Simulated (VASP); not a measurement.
Input of a VASP 6.6.1 run:

The input INCAR:

```
  PREC = Accurate
  ENCUT = 420
  EDIFF = 1E-6
  ISMEAR = 0
  SIGMA = 0.02
  LREAL = F
  LASPH = T
  NELM = 120
  ALGO = Normal
  ISIF = 2
  LWAVE = F
  LCHARG = F
  LDIPOL = T
  IDIPOL = 3
  DIPOL = 0.5 0.5 0.500
  GGA = PE
  NBANDS = 11
  GGA_COMPAT = F
  NELMDL = -8
```

Contents of KPOINTS:

```
regular mesh
0
Gamma
  12 12 1
```

File POSCAR:

```
BP
1.0
    3.2210000000      0.0000000000      0.0000000000
   -1.6105000000      2.7894678256      0.0000000000
    0.0000000000      0.0000000000     28.0000000000
B P
1 1
Direct
    0.3333333333      0.6666666667      0.5178571429
    0.6666666667      0.3333333333      0.4821428571
```

Potentials or basis: VASP PAW PBE potentials, release 64 (B, P).

Run with:

```sh
$ cat potpaw_PBE.64/B/POTCAR potpaw_PBE.64/P/POTCAR > POTCAR
$ mpirun -np 1 vasp_std > vasp.out
```

Question: Predict the band gap on the k mesh.

Answer: Zero (bands 4 and 5 overlap by 0.77 eV).

Question: What does it give for the largest force?

Answer: 5.348 eV/Å.

Forces on the atoms (eV/Å):
```
B    0.000  0.000 -5.348
P    0.000  0.000  5.348
```

The PBE single point behind this (2 atoms in its input) took 73 s of wall time on one MPI rank of Intel Xeon 8481C. The host was shared with other jobs, which can slow a run.
